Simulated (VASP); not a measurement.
Input of a VASP 6.6.1 run:

The input INCAR:

```
SYSTEM = NiO
  PREC = Accurate
  ENCUT = 600
  EDIFF = 1E-7
  ISMEAR = 0
  SIGMA = 0.05
  LREAL = .False.
  LASPH = .True.
  NELM = 100
  ALGO = Normal
  ISIF = 4
  LWAVE = .False.
  LCHARG = .False.
  GGA = PE
  IBRION = 2
  NSW = 60
  EDIFFG = -0.01
```

Contents of KPOINTS:

```
regular mesh
0
Gamma
  14 14 14
  0 0 0
```

POSCAR

```
NiO
1.0
    1.4506443566      0.8375299098      2.3688792790
   -1.4506443566      0.8375299098      2.3688792790
    0.0000000000     -1.6750598196      2.3688792790
Ni O
1 1
Direct
    1.0000000000      0.0000000000      0.0000000000
    0.5000000000      0.5000000000      0.5000000000
```

Potentials or basis: VASP PAW PBE potentials, release 64 (Ni, O).

Command:

```console
$ cat potpaw_PBE.64/Ni/POTCAR potpaw_PBE.64/O/POTCAR > POTCAR
$ mpirun -np 1 vasp_std > vasp.out
```

Q: Predict the band gap on the k mesh.

A: Zero (bands 8 and 9 overlap by 3.05 eV).

Final structure:
```
Ni O
1.0
     1.45064    0.83753    2.36888
    -1.45064    0.83753    2.36888
     0.00000   -1.67506    2.36888
Ni O
1 1
Cartesian
  0.0000 0.0000 0.0000
  0.0000 0.0000 3.5533
```

Caveat: the relaxation stopped at its first step, so nothing moved; the run has no spin polarisation; semilocal functionals often make such compounds metallic where correlation or magnetic order opens a gap, which also shifts bond lengths. Spin polarisation is off, so any magnetic state and its effect on volume and gap are missing.

Timing: the PBE cell relaxation behind this (2 atoms in its input) needed 8.3 s of wall time on one MPI rank of Intel Xeon 6975P-C (Granite Rapids). The host was shared with other jobs.
